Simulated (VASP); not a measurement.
# SnTe3 (Fm-3m) in VASP: single point with PBE

Aim: the single point of SnTe3 with PBE.

Program: VASP 6.6.1. These are calculated values, not measurements. Logs are shortened: lines on timing, memory, paths and dates and some standing lists are left out, and cuts for length are marked.

## (1) The cell of the first run

It takes space group Fm-3m (No. 225, cubic). The conventional cell has a = 7.737 Å, b = 7.737 Å, c = 7.737 Å, α = 90.00°, β = 90.00°, γ = 90.00°. Sn (site symmetry m-3m) has 14 Te at 3.35 to 3.87 Å within 4.4 Å. Te (site symmetry -43m) has 4 Sn at 3.35 Å and 10 Te at 3.35 to 3.87 Å within 4.4 Å. Te (site symmetry m-3m) has 8 Te at 3.35 Å and 6 Sn at 3.87 Å within 4.4 Å.

## (2) Single point, PBE

INCAR reads:

```
SYSTEM = SnTe3
PREC     = Accurate       ! precision mode
ENCUT    = 500            ! plane-wave cutoff, eV
EDIFF    = 1E-6           ! SCF threshold, eV
ISMEAR   = 1              ! smearing method
SIGMA    = 0.05           ! smearing width, eV
LREAL    = .False.        ! projectors in reciprocal space
LASPH    = .True.         ! aspherical terms in the spheres
NELM     = 120            ! most SCF steps
ALGO     = Normal         ! electronic algorithm
ISIF     = 2              ! what is computed and relaxed
LWAVE    = .False.        ! write WAVECAR
LCHARG   = .False.        ! write CHGCAR
GGA      = PE             ! functional
NBANDS   = 24             ! bands
GGA_COMPAT= .False.
```

KPOINTS reads:

```
regular mesh
0
Gamma
  5 5 5
  0 0 0
```

POSCAR reads:

```
SnTe3
1.0
    0.0000000000      3.8685430330      3.8685430330
    3.8685430330      0.0000000000      3.8685430330
    3.8685430330      3.8685430330      0.0000000000
Sn Te
1 3
Direct
    0.0000000000      0.0000000000      0.0000000000
    0.2500000000      0.2500000000      0.2500000000
    0.7500000000      0.7500000000      0.7500000000
    0.5000000000      0.5000000000      0.5000000000
```

Potentials or basis: VASP PAW PBE potentials, release 64 (Sn_d, Te).

The run is started by

```bash
cat potpaw_PBE.64/Sn_d/POTCAR potpaw_PBE.64/Te/POTCAR > POTCAR
mpirun -np 1 vasp_std > vasp.out
```

OUTCAR:

```text
SYSTEM = SnTe3
   PREC = Accurate
   ENCUT = 500
   EDIFF = 1E-6
   ISMEAR = 1
   LREAL = .False.
   LASPH = .True.
   NELM = 120
   ISIF = 2
   GGA = PE

 ion  position               nearest neighbor table
   1  0.000  0.000  0.000-   3 3.35   3 3.35   3 3.35   2 3.35   3 3.35   2 3.35   2 3.35   2 3.35

   2  0.250  0.250  0.250-   1 3.35   1 3.35   1 3.35   1 3.35   4 3.35   4 3.35   4 3.35   4 3.35

   3  0.750  0.750  0.750-   4 3.35   4 3.35   4 3.35   1 3.35   4 3.35   1 3.35   1 3.35   1 3.35

   4  0.500  0.500  0.500-   2 3.35   2 3.35   2 3.35   2 3.35   3 3.35   3 3.35   3 3.35   3 3.35

  LATTYP: Found a face centered cubic cell.
 ALAT       =     7.7370860660

  Lattice vectors:

 A1 = (   0.0000000000,   3.8685430330,   3.8685430330)
 A2 = (   3.8685430330,   0.0000000000,   3.8685430330)
 A3 = (   3.8685430330,   3.8685430330,   0.0000000000)

Analysis of symmetry for initial positions (statically):
=====================================================================
 Subroutine PRICEL returns:
 Original cell was already a primitive cell.

 Routine SETGRP: Setting up the symmetry group for a
 face centered cubic supercell.

 Subroutine GETGRP returns: Found 48 space group operations
 (whereof 48 operations were pure point group operations)
 out of a pool of 48 trial point group operations.

The static configuration has the point symmetry O_h .

Analysis of symmetry for dynamics (positions and initial velocities):
=====================================================================
 Subroutine PRICEL returns:
 Original cell was already a primitive cell.

 Routine SETGRP: Setting up the symmetry group for a
 face centered cubic supercell.

 Subroutine GETGRP returns: Found 48 space group operations
 (whereof 48 operations were pure point group operations)
 out of a pool of 48 trial point group operations.

The dynamic configuration has the point symmetry O_h .

 Subroutine INISYM returns: Found 48 space group operations
 (whereof 48 operations are pure point group operations),
 and found     1 'primitive' translations

----------------------------------------------------------------------------------------

                                     Primitive cell

  volume of cell :     115.7903

  direct lattice vectors                    reciprocal lattice vectors
[... 74 lines left out ...]
   ENCUT  =  500.0 eV  36.75 Ry    6.06 a.u.   9.97  9.97  9.97*2*pi/ulx,y,z
   NELM   =    120;   NELMIN=  2; NELMDL= -5     # of ELM steps
   EDIFF  = 0.1E-05   stopping-criterion for ELM
   LREAL  =      F    real-space projection
   EDIFFG = 0.1E-04   stopping-criterion for IOM
   NSW    =      0    number of steps for IOM
   IBRION =     -1    ionic relax: 0-MD 1-quasi-New 2-CG
   NFREE  =      0    steps in history (QN), initial steepest desc. (CG)
   ISIF   =      2    stress and relaxation
   ISYM   =      2    0-nonsym 1-usesym 2-fastsym
   POTIM  = 0.5000    time-step for ionic-motion
   TEBEG  =    0.0;   TEEND  =   0.0 temperature during run
   PSTRESS=    0.0 pullay stress
   NELECT =      32.0000    total number of electrons
   NUPDOWN=      -1.0000    fix difference up-down
   EMIN   =  10.00;   EMAX   =-10.00  energy-range for DOS
   EFERMI =   0.00;   METHOD = LEGACY
   ISMEAR =     1;   SIGMA  =   0.05  broadening in eV -4-tet -1-fermi 0-gaus
   EFERMI_NEDOS =   21; number of points for ismear=-14 and -15
   IALGO  =     38    algorithm
   IMIX   =      4    mixing-type and parameters
     AMIX     =   0.40;   BMIX     =  1.00
     AMIX_MAG =   1.60;   BMIX_MAG =  1.00
  volume/ion in A,a.u.               =      28.95       195.35
  Fermi-wavevector in a.u.,A,eV,Ry     =   1.066352  2.015114 15.471284  1.137107
  Thomas-Fermi vector in A             =   2.201934
   LORBIT       =      0    0 simple, 1 ext, 2 COOP (PROOUT), +10 PAW based schemes
   GGA     = PE    functional components
   LHFCALC =     F    Hartree Fock is set to
   AEXX    =    0.0000 exact exchange contribution
   IVDW    =     0    specifies the selected vdW correction
   LEPSILON=     F    determine dielectric tensor
   LRPA    =     F    only Hartree local field effects (RPA)
 non-spin polarized calculation
 Methfessel and Paxton  Order N= 1 SIGMA  =   0.05
  energy-cutoff  :      500.00
  volume of cell :      115.79
 maximum number of plane-waves:      2947
   NGX = 19   NGY = 19   NGZ = 19

 number of electron      31.9999998 magnetization

 Free energy of the ion-electron system (eV)
  ---------------------------------------------------
  ext. energy  EPLUGINS =         0.00000000
  ---------------------------------------------------
  free energy    TOTEN  =       -12.51568451 eV

  energy without entropy =      -12.51206768  energy(sigma->0) =      -12.51447890

 E-fermi :   7.4569     XC(G=0): -10.0053

 val. band max:        7.4412319085   @ k =  -0.4000   0.4000   0.0000
 cond. band min:       7.4597121685   @ k =  -0.4000   0.4000   0.0000
 fundamental gap:      0.0184802600
 Fermi energy:         7.4568536841

 k-point     1 :       0.0000    0.0000    0.0000
  band No.  band energies     occupation
      1     -14.0226      2.00000
      2     -14.0226      2.00000
      3     -14.0226      2.00000
      4     -14.0198      2.00000
      5     -14.0198      2.00000
      6      -5.7649      2.00000
[... 259 lines left out ...]
     23      14.1184      0.00000
     24      14.5082      0.00000

------------------------ aborting loop because EDIFF is reached ----------------------------------------

  FORCE on cell =-STRESS in cart. coord.  units (eV):
  Direction    XX          YY          ZZ          XY          YZ          ZX
  --------------------------------------------------------------------------------------
  -------------------------------------------------------------------------------------
  Total       -0.0868570     -0.0868570     -0.0868570      0.0000000      0.0000000      0.0000000
  in kB       -1.2018300     -1.2018300     -1.2018300      0.0000000      0.0000000      0.0000000
  external PRESSURE =      -1.2018300 kB  Pullay stress =       0.0000000 kB

 VOLUME and BASIS-vectors are now :
 -----------------------------------------------------------------------------
  energy-cutoff  :      500.00
  volume of cell :      115.79
      direct lattice vectors                 reciprocal lattice vectors
     0.000000000  3.868543033  3.868543033    -0.129247625  0.129247625  0.129247625
     3.868543033  0.000000000  3.868543033     0.129247625 -0.129247625  0.129247625
     3.868543033  3.868543033  0.000000000     0.129247625  0.129247625 -0.129247625

 POSITION                                       TOTAL-FORCE (eV/Angst)
 -----------------------------------------------------------------------------------
      0.00000      0.00000      0.00000        -0.000000      0.000000     -0.000000
      1.93427      1.93427      1.93427        -0.000000     -0.000000     -0.000000
      5.80281      5.80281      5.80281         0.000000      0.000000      0.000000
      3.86854      3.86854      3.86854        -0.000000      0.000000     -0.000000
 -----------------------------------------------------------------------------------
    total drift:                               -0.000000      0.000000      0.000000

  FREE ENERGIE OF THE ION-ELECTRON SYSTEM (eV)
  ---------------------------------------------------
  free  energy   TOTEN  =       -12.5156845100 eV

  energy  without entropy=      -12.5120676803  energy(sigma->0) =      -12.51447890
```

Wall time 74 s (1 thread of Intel Xeon (Emerald Rapids), shared host); peak memory 0.24 GiB.

What came out:

| Item | Value |
| --- | --- |
| Free energy | -12.5157 eV |
| Pressure | -0.1 GPa |

Caveat: this odd mesh misses L, so gap, dielectric constants and Born charges aren't listed; spin-orbit coupling is left out, which moves the levels of the heavy elements.
